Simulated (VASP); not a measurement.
# B18N17O (a cell with a defect) in VASP: single point with PBE

Aim: the single point of B18N17O (a cell with a defect) with PBE.

All numbers are computed with VASP 6.6.1; they aren't measurements. Logs are shortened: lines on timing, memory, paths and dates and some standing lists are left out, and cuts for length are marked.

## (1) The cell of the first run

The cell holds a defect, 36 atoms: a = 7.465 Å, b = 7.465 Å, c = 6.495 Å, α = 90.00°, β = 90.00°, γ = 120.00°.

## (2) Single point, PBE

INCAR

```
PREC     = Accurate       # precision mode
ENCUT    = 520            # plane-wave cutoff, eV
EDIFF    = 1E-6           # SCF threshold, eV
ISMEAR   = 0              # smearing method
SIGMA    = 0.01           # smearing width, eV
LREAL    = Auto         
LASPH    = True           # aspherical terms in the spheres
NELM     = 120            # most SCF steps
ALGO     = Normal         # electronic algorithm
ISIF     = 2              # what is computed and relaxed
LWAVE    = False          # write WAVECAR
LCHARG   = False          # write CHGCAR
GGA      = PE             # functional
NELECT   = 144.0        
NBANDS   = 96             # bands
GGA_COMPAT= False
```

KPOINTS

```
Automatic mesh
0
Gamma
  1 1 1
  0.25 0.25 0.25
```

POSCAR

```
B18N17O
1.0
    7.4650312809      0.0000000000      0.0000000000
   -3.7325156404      6.4649067293      0.0000000000
    0.0000000000      0.0000000000      6.4954828800
B N O
18 17 1
Direct
    0.1101495737      0.2218621843      0.2506507196
    0.2210030970      0.1116535508      0.7497219954
    0.1116424837      0.5565112211      0.2511296919
    0.2210076747      0.4450701477      0.7506450023
    0.1115031190      0.8885508933      0.2510523274
    0.2212715502      0.7785221995      0.7504416620
    0.4409171430      0.2156908673      0.2503026086
    0.5547682524      0.1116738970      0.7501230526
    0.4413938772      0.5586156179      0.2504006487
    0.5546480970      0.4451755087      0.7501231692
    0.4436883928      0.8884420397      0.2503291474
    0.5547976699      0.7788754843      0.7506083290
    0.7781152304      0.2219130166      0.2503881050
    0.8879856068      0.1119199277      0.7502234338
    0.7844410062      0.5591620485      0.2506469212
    0.8881395015      0.4450830744      0.7505971609
    0.7782537423      0.8899419002      0.2502272839
    0.8881646376      0.7788510556      0.7502330527
    0.1106144515      0.2226030376      0.7501224830
    0.2226002256      0.1126685484      0.2505962690
    0.1105625192      0.5559198812      0.7511668869
    0.2228299925      0.4447731769      0.2509549184
    0.1105505619      0.8892492806      0.7497497701
    0.2218201508      0.7782600480      0.2513639916
    0.4439505315      0.2226495280      0.7496157263
    0.5554564829      0.1127153541      0.2501117154
    0.4439713469      0.5558876867      0.7504243957
    0.4438996818      0.8892551292      0.7506518050
    0.5553355292      0.7771999230      0.2499941001
    0.7772348985      0.2226088592      0.7502209543
    0.8884036212      0.1116483519      0.2504287649
    0.7771558274      0.5558925685      0.7504346081
    0.8873214528      0.4445871613      0.2509521964
    0.7772708472      0.8892829666      0.7504576926
    0.8874166754      0.7774655979      0.2507669526
    0.5552490445      0.4448642572      0.2503063401
```

Potentials or basis: VASP PAW PBE potentials, release 64 (B, N, O).

Command:

```
> cat potpaw_PBE.64/B/POTCAR potpaw_PBE.64/N/POTCAR potpaw_PBE.64/O/POTCAR > POTCAR
> mpirun -np 1 vasp_std > vasp.out
```

OUTCAR:

```text
PREC = Accurate
   ENCUT = 520
   EDIFF = 1E-6
   ISMEAR = 0
   LREAL = Auto
   LASPH = True
   NELM = 120
   ISIF = 2
   GGA = PE
   NELECT = 144.0

 ion  position               nearest neighbor table
   1  0.110  0.222  0.251-  20 1.43  31 1.43  22 1.44
   2  0.221  0.112  0.750-  19 1.43  23 1.44  25 1.44
   3  0.112  0.557  0.251-  24 1.43  22 1.44  33 1.45
   4  0.221  0.445  0.751-  21 1.43  19 1.44  27 1.44
   5  0.112  0.889  0.251-  24 1.43  35 1.45  20 1.45
   6  0.221  0.779  0.750-  23 1.43  21 1.44  28 1.44
[... 28 lines left out ...]
  35  0.887  0.777  0.251-  15 1.41  17 1.43   5 1.45
  36  0.555  0.445  0.250-   9 1.47   7 1.48  15 1.48

  LATTYP: Found a hexagonal cell.
 ALAT       =     7.4650312809
 C/A-ratio  =     0.8701213211

  Lattice vectors:

 A1 = (   7.4650312809,   0.0000000000,   0.0000000000)
 A2 = (  -3.7325156404,   6.4649067293,   0.0000000000)
 A3 = (   0.0000000000,   0.0000000000,   6.4954828800)

Analysis of symmetry for initial positions (statically):
=====================================================================
 Subroutine PRICEL returns:
 Original cell was already a primitive cell.

 Routine SETGRP: Setting up the symmetry group for a
 hexagonal supercell.

 Subroutine GETGRP returns: Found  1 space group operations
 (whereof  1 operations were pure point group operations)
 out of a pool of 24 trial point group operations.

The static configuration has the point symmetry C_1 .

Analysis of symmetry for dynamics (positions and initial velocities):
=====================================================================
 Subroutine PRICEL returns:
 Original cell was already a primitive cell.

 Routine SETGRP: Setting up the symmetry group for a
 hexagonal supercell.

 Subroutine GETGRP returns: Found  1 space group operations
 (whereof  1 operations were pure point group operations)
 out of a pool of 24 trial point group operations.

The dynamic configuration has the point symmetry C_1 .

 Subroutine INISYM returns: Found  1 space group operations
 (whereof  1 operations are pure point group operations),
 and found     1 'primitive' translations

----------------------------------------------------------------------------------------

                                     Primitive cell

  volume of cell :     313.4768

  direct lattice vectors                    reciprocal lattice vectors
     7.465031281  0.000000000  0.000000000     0.133957912  0.077340636  0.000000000
    -3.732515640  6.464906729  0.000000000     0.000000000  0.154681273  0.000000000
     0.000000000  0.000000000  6.495482880     0.000000000  0.000000000  0.153953142

  length of vectors
     7.465031281  7.465031281  6.495482880     0.154681273  0.154681273  0.153953142

  position of ions in fractional coordinates (direct lattice)
     0.110149574  0.221862184  0.250650720
     0.221003097  0.111653551  0.749721995
     0.111642484  0.556511221  0.251129692
     0.221007675  0.445070148  0.750645002
     0.111503119  0.888550893  0.251052327
     0.221271550  0.778522200  0.750441662
[... 28 lines left out ...]
     0.887416675  0.777465598  0.250766953
     0.555249045  0.444864257  0.250306340

  ion indices of the primitive-cell ions
   primitive index   ion index
                 1           1
                 2           2
                 3           3
                 4           4
                 5           5
                 6           6
[... 28 lines left out ...]
                35          35
                36          36

----------------------------------------------------------------------------------------

 KPOINTS: Automatic mesh

Automatic generation of k-mesh.
 Grid dimensions read from file:
 generate k-points for:    1    1    1

 Generating k-lattice:

  Cartesian coordinates                     Fractional coordinates (reciprocal lattice)
     0.133957912  0.077340636  0.000000000     1.000000000  0.000000000  0.000000000
     0.000000000  0.154681273  0.000000000     0.000000000  1.000000000  0.000000000
     0.000000000  0.000000000  0.153953142     0.000000000  0.000000000  1.000000000

  Length of vectors
     0.154681273  0.154681273  0.153953142

  Shift w.r.t. Gamma in fractional coordinates (k-lattice)
     0.250000000  0.250000000  0.250000000

 Subroutine IBZKPT returns following result:
 ===========================================

 Found      6 irreducible k-points:

 Following reciprocal coordinates:
            Coordinates               Weight
  0.250000  0.250000  0.250000      2.000000
 -0.250000  0.500000  0.250000      2.000000
  0.500000  0.250000  0.250000      2.000000
 -0.250000 -0.250000  0.250000      2.000000
  0.250000  0.500000  0.250000      2.000000
  0.500000 -0.250000  0.250000      2.000000
   k-points           NKPTS =      6   k-points in BZ     NKDIM =      6   number of bands    NBANDS=     96
   number of dos      NEDOS =    301   number of ions     NIONS =     36
   total plane-waves  NPLWV = 150528
   dimension x,y,z NGX =    56 NGY =   56 NGZ =   48
   dimension x,y,z NGXF=   112 NGYF=  112 NGZF=   96
   ions per type =              18  17   1
   NGX,Y,Z   is equivalent  to a cutoff of  12.47, 12.47, 12.29 a.u.
   NGXF,Y,Z  is equivalent  to a cutoff of  24.94, 24.94, 24.57 a.u.
 SYSTEM =  unknown system
   PREC   = accura    normal or accurate (medium, high low for compatibility)
   ISTART =      0    job   : 0-new  1-cont  2-samecut
   ICHARG =      2    charge: 1-file 2-atom 10-const
   ISPIN  =      1    spin polarized calculation?
   LNONCOLLINEAR =      F non collinear calculations
   LSORBIT =      F    spin-orbit coupling
   LASPH  =      T    aspherical Exc in radial PAW
   ENCUT  =  520.0 eV  38.22 Ry    6.18 a.u.  13.88 13.88 12.08*2*pi/ulx,y,z
   NELM   =    120;   NELMIN=  2; NELMDL= -5     # of ELM steps
   EDIFF  = 0.1E-05   stopping-criterion for ELM
   LREAL  =      T    real-space projection
   EDIFFG = 0.1E-04   stopping-criterion for IOM
   NSW    =      0    number of steps for IOM
   IBRION =     -1    ionic relax: 0-MD 1-quasi-New 2-CG
   NFREE  =      0    steps in history (QN), initial steepest desc. (CG)
   ISIF   =      2    stress and relaxation
   ISYM   =      2    0-nonsym 1-usesym 2-fastsym
   POTIM  = 0.5000    time-step for ionic-motion
   TEBEG  =    0.0;   TEEND  =   0.0 temperature during run
   PSTRESS=    0.0 pullay stress
   NELECT =     144.0000    total number of electrons
   NUPDOWN=      -1.0000    fix difference up-down
   EMIN   =  10.00;   EMAX   =-10.00  energy-range for DOS
   EFERMI =   0.00;   METHOD = LEGACY
   ISMEAR =     0;   SIGMA  =   0.01  broadening in eV -4-tet -1-fermi 0-gaus
   EFERMI_NEDOS =   21; number of points for ismear=-14 and -15
   IALGO  =     38    algorithm
   IMIX   =      4    mixing-type and parameters
     AMIX     =   0.40;   BMIX     =  1.00
     AMIX_MAG =   1.60;   BMIX_MAG =  1.00
  volume/ion in A,a.u.               =       8.71        58.76
  Fermi-wavevector in a.u.,A,eV,Ry     =   1.263166  2.387038 21.709310  1.595589
  Thomas-Fermi vector in A             =   2.396537
   LORBIT       =      0    0 simple, 1 ext, 2 COOP (PROOUT), +10 PAW based schemes
   GGA     = PE    functional components
   LHFCALC =     F    Hartree Fock is set to
   AEXX    =    0.0000 exact exchange contribution
   IVDW    =     0    specifies the selected vdW correction
   LEPSILON=     F    determine dielectric tensor
   LRPA    =     F    only Hartree local field effects (RPA)
 non-spin polarized calculation
 Gauss-broadening in eV      SIGMA  =   0.01
  energy-cutoff  :      520.00
  volume of cell :      313.48
 maximum number of plane-waves:      8452
   NGX = 27   NGY = 27   NGZ = 25

 number of electron     143.9999997 magnetization

 Free energy of the ion-electron system (eV)
  ---------------------------------------------------
  ext. energy  EPLUGINS =         0.00000000
  ---------------------------------------------------
  free energy    TOTEN  =      -318.53767367 eV

  energy without entropy =     -318.53767367  energy(sigma->0) =     -318.53767367

 E-fermi :   2.5691     XC(G=0): -10.2026

 val. band max:        2.4894860677   @ k =   0.2500   0.2500   0.2500
 cond. band min:       6.8561148285   @ k =   0.2500   0.5000   0.2500
 fundamental gap:      4.3666287608
 Fermi energy:         2.5691497996

 k-point     1 :       0.2500    0.2500    0.2500
  band No.  band energies     occupation
      1     -19.7566      2.00000
      2     -15.1443      2.00000
      3     -14.7739      2.00000
      4     -14.3497      2.00000
      5     -14.2526      2.00000
      6     -13.8244      2.00000
[... 76 lines left out ...]
     83       9.1064      0.00000
     84       9.8044      0.00000

 k-point     2 :      -0.2500    0.5000    0.2500
  band No.  band energies     occupation
      1     -19.7566      2.00000
      2     -15.1428      2.00000
      3     -14.7775      2.00000
      4     -14.3497      2.00000
      5     -14.2513      2.00000
      6     -13.8234      2.00000
[... 76 lines left out ...]
     83       9.1341      0.00000
     84       9.8088      0.00000

 k-point     3 :       0.5000    0.2500    0.2500
  band No.  band energies     occupation
      1     -19.7566      2.00000
      2     -15.1428      2.00000
      3     -14.7775      2.00000
      4     -14.3496      2.00000
      5     -14.2514      2.00000
      6     -13.8234      2.00000
[... 76 lines left out ...]
     83       9.1331      0.00000
     84       9.8097      0.00000

 k-point     4 :      -0.2500   -0.2500    0.2500
  band No.  band energies     occupation
      1     -19.7566      2.00000
      2     -15.1443      2.00000
      3     -14.7739      2.00000
      4     -14.3495      2.00000
      5     -14.2528      2.00000
      6     -13.8244      2.00000
[... 76 lines left out ...]
     83       9.1059      0.00000
     84       9.8050      0.00000

 k-point     5 :       0.2500    0.5000    0.2500
  band No.  band energies     occupation
      1     -19.7566      2.00000
      2     -15.1428      2.00000
      3     -14.7775      2.00000
      4     -14.3495      2.00000
      5     -14.2515      2.00000
      6     -13.8234      2.00000
[... 76 lines left out ...]
     83       9.1335      0.00000
     84       9.8097      0.00000

 k-point     6 :       0.5000   -0.2500    0.2500
  band No.  band energies     occupation
      1     -19.7566      2.00000
      2     -15.1428      2.00000
      3     -14.7775      2.00000
      4     -14.3496      2.00000
      5     -14.2514      2.00000
      6     -13.8234      2.00000
[... 76 lines left out ...]
     83       9.1327      0.00000
     84       9.8089      0.00000
 [bands above 84 left out]

------------------------ aborting loop because EDIFF is reached ----------------------------------------

  FORCE on cell =-STRESS in cart. coord.  units (eV):
  Direction    XX          YY          ZZ          XY          YZ          ZX
  --------------------------------------------------------------------------------------
  -------------------------------------------------------------------------------------
  Total       13.6658882     12.4032454     -2.4841326     -1.1047398      0.0036557      0.0009917
  in kB       69.8462523     63.3928942    -12.6963829     -5.6463169      0.0186842      0.0050685
  external PRESSURE =      40.1809212 kB  Pullay stress =       0.0000000 kB

 VOLUME and BASIS-vectors are now :
 -----------------------------------------------------------------------------
  energy-cutoff  :      520.00
  volume of cell :      313.48
      direct lattice vectors                 reciprocal lattice vectors
     7.465031281  0.000000000  0.000000000     0.133957912  0.077340636  0.000000000
    -3.732515640  6.464906729  0.000000000     0.000000000  0.154681273  0.000000000
     0.000000000  0.000000000  6.495482880     0.000000000  0.000000000  0.153953142

 POSITION                                       TOTAL-FORCE (eV/Angst)
 -----------------------------------------------------------------------------------
     -0.00583      1.43432      1.62810        -0.202799      0.127779      0.002793
      1.23305      0.72183      4.86981         0.182579     -0.107413      0.006609
     -1.24377      3.59779      1.63121        -0.208661      0.087799     -0.000128
     -0.01140      2.87734      4.87580         0.185464     -0.103335     -0.005231
     -2.48416      5.74440      1.63071        -0.186520      0.114950     -0.006555
     -1.25405      5.03307      4.87448         0.196194     -0.108806      0.008183
[... 28 lines left out ...]
      3.72269      5.02624      1.62885         0.175081     -0.097973     -0.004794
      2.48449      2.87601      1.62586         0.100150     -0.065248     -0.001893
 -----------------------------------------------------------------------------------
    total drift:                               -0.009220      0.006393     -0.001114

  FREE ENERGIE OF THE ION-ELECTRON SYSTEM (eV)
  ---------------------------------------------------
  free  energy   TOTEN  =      -318.5376736655 eV

  energy  without entropy=     -318.5376736655  energy(sigma->0) =     -318.53767367
```

Run time: 6 min. Hardware: 1 thread of Intel Xeon (Emerald Rapids), shared host; peak memory 0.44 GiB.

What came out:

| Property | Result |
| --- | --- |
| Free energy | -318.5377 eV |
| Largest force | 0.250 eV/Å |

Forces on the atoms (eV/Å):
```
B   -0.203  0.128  0.003
B    0.183 -0.107  0.007
B   -0.209  0.088  0.000
B    0.185 -0.103 -0.005
B   -0.187  0.115 -0.007
B    0.196 -0.109  0.008
B   -0.121  0.075  0.007
B    0.187 -0.114  0.001
B   -0.198  0.124  0.003
B    0.180 -0.106  0.002
B   -0.212  0.123  0.010
B    0.184 -0.115 -0.001
B   -0.174  0.105  0.004
B    0.197 -0.117  0.007
B   -0.142  0.067  0.003
B    0.196 -0.108 -0.001
B   -0.214  0.100  0.005
B    0.185 -0.108  0.002
N   -0.193  0.108  0.001
N    0.174 -0.099 -0.002
N   -0.186  0.105 -0.013
N    0.199 -0.152 -0.009
N   -0.183  0.111  0.007
N    0.213 -0.108 -0.018
N   -0.187  0.108  0.008
N    0.152 -0.130 -0.001
N   -0.191  0.113  0.004
N   -0.186  0.110 -0.007
N    0.227 -0.093  0.004
N   -0.188  0.111  0.004
N    0.218 -0.120 -0.004
N   -0.182  0.110 -0.001
N    0.200 -0.061 -0.008
N   -0.193  0.111 -0.005
N    0.175 -0.098 -0.005
O    0.100 -0.065 -0.002
```

Levels at points of the mesh, in eV from the Fermi level:
```tsv
k point	band 69	band 70	band 71	band 72	band 73	band 74	band 75	band 76
(0.25, 0.25, 0.25)	-0.58	-0.47	-0.40	-0.08	4.30	4.33	4.55	5.19
```

Caveat: the cell carries a net charge on a neutralising background, which shifts energy and pressure; the cell is charged against a uniform background, so pressure and absolute levels hang on convention.
